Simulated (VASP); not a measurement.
Here is a VASP 6.6.1 calculation.

File POSCAR:

```
BiB
1.0
    0.0000000000      2.8700407445      2.7448744688
    2.8700407445      0.0000000000      2.7448744688
    2.8700407445      2.8700407445      0.0000000000
B Bi
1 1
Direct
    0.0000000000      0.0000000000      0.0000000000
    0.2500000000      0.2500000000      0.2500000000
```

INCAR.step1

```
ALGO = Normal
EDIFF = 1E-5
ENCUT = 420
GGA = PE
GGA_COMPAT = F
ISIF = 2
ISMEAR = -1
LASPH = T
LCHARG = F
LREAL = F
LWAVE = T
NBANDS = 16
NELM = 120
PREC = Accurate
SIGMA = 0.02
```

File INCAR.step2:

```
ALGO = Normal
EDIFF = 1E-6
ENCUT = 420
GGA = PE
GGA_COMPAT = F
HFSCREEN = 0.2079
ISIF = 2
ISMEAR = -1
ISTART = 1
LASPH = T
LCHARG = F
LHFCALC = T
LREAL = F
LWAVE = F
NBANDS = 16
NELM = 120
PREC = Accurate
PRECFOCK = Normal
SIGMA = 0.02
```

File KPOINTS:

```
k-points
0
Gamma
  6 6 6
```

Potentials or basis: VASP PAW PBE potentials, release 64 (B, Bi_d).

The run is started by

```bash
$ cat potpaw_PBE.64/B/POTCAR potpaw_PBE.64/Bi_d/POTCAR > POTCAR
$ cp INCAR.step1 INCAR
$ mpirun -np 1 vasp_std > vasp.out
$ cp INCAR.step2 INCAR
$ mpirun -np 1 vasp_std > vasp.out
```

(1) Estimate the band gap on the k mesh.

(2) Predict the pressure.

Results:

(1) 0.19 eV.

(2) -7.1 GPa.

Caveat: the cell differs from its parent crystal (biaxial xy strain +4.6%); the cell stands under tension; the structure was generated, so it needn't be the stable form of BiB; the PAW data sets were made with another functional, which shifts forces and pressure a little; spin-orbit coupling is left out, which moves the levels of the heavy elements.

Cost: the HSE06 single point behind this (2 atoms in its input) took 1.9 h (wall time) on one MPI rank of Intel Xeon 8259CL. The host was shared, so the time is rough.
